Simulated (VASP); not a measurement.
Write the native input for VASP 6.6.1 that does the following.

```yaml
Task: single point
Functional: PBE
Potentials_or_basis: VASP PAW PBE potentials, release 64 (Hf_pv, B, W_sv)
Cutoff: 520 eV
k_mesh: 12 × 12 × 12
Occupations: gaussian, width 0.1 eV
Spin: no spin polarisation
Dipole_correction: no
Further_INCAR_settings: ALGO = Fast; EDIFF = 1e-06; NBANDS = 38
```

The structure of HfB2W3 lies in POSCAR:

```
HfB2W3
1.0
    5.4016443041      0.0000000000      0.0000000000
   -2.7008221521      4.6779611896      0.0000000000
    0.0000000000      0.0000000000      3.3666267708
Hf B W
1 2 3
Direct
    0.0000000000      0.0000000000      0.0000000000
    0.3333333333      0.6666666667      0.0000000000
    0.6666666667      0.3333333333      0.0000000000
    0.5000000000      0.0000000000      0.5000000000
    0.5000000000      0.5000000000      0.5000000000
    0.0000000000      0.5000000000      0.5000000000
```

The cell was generated, and may not be a known phase.

One way to write it, as run:

INCAR

```
PREC = Accurate ; ENCUT = 520
EDIFF = 1E-6 ; ISMEAR = 0
SIGMA = 0.1 ; LREAL = False
LASPH = True ; NELM = 100
ALGO = Fast ; ISIF = 2
LWAVE = False ; LCHARG = False
GGA = PE ; NBANDS = 38
```

KPOINTS

```
Automatic mesh
0
Gamma
  12 12 12
```

Potentials or basis: VASP PAW PBE potentials, release 64 (Hf_pv, B, W_sv).

Launch:

```console
$ cat potpaw_PBE.64/Hf_pv/POTCAR potpaw_PBE.64/B/POTCAR potpaw_PBE.64/W_sv/POTCAR > POTCAR
$ mpirun -np 1 vasp_std > vasp.out
```

Results of the run:

* Pressure: 0.0 GPa
* Band gap on the k mesh: zero (bands 29 and 30 overlap by 1.24 eV)

Caveat: spin-orbit coupling is left out, which moves the levels of the heavy elements.

It took 9.4 min on 1 thread of Oxide Virtual Turin-like Processor (shared host), peak memory 0.45 GiB.
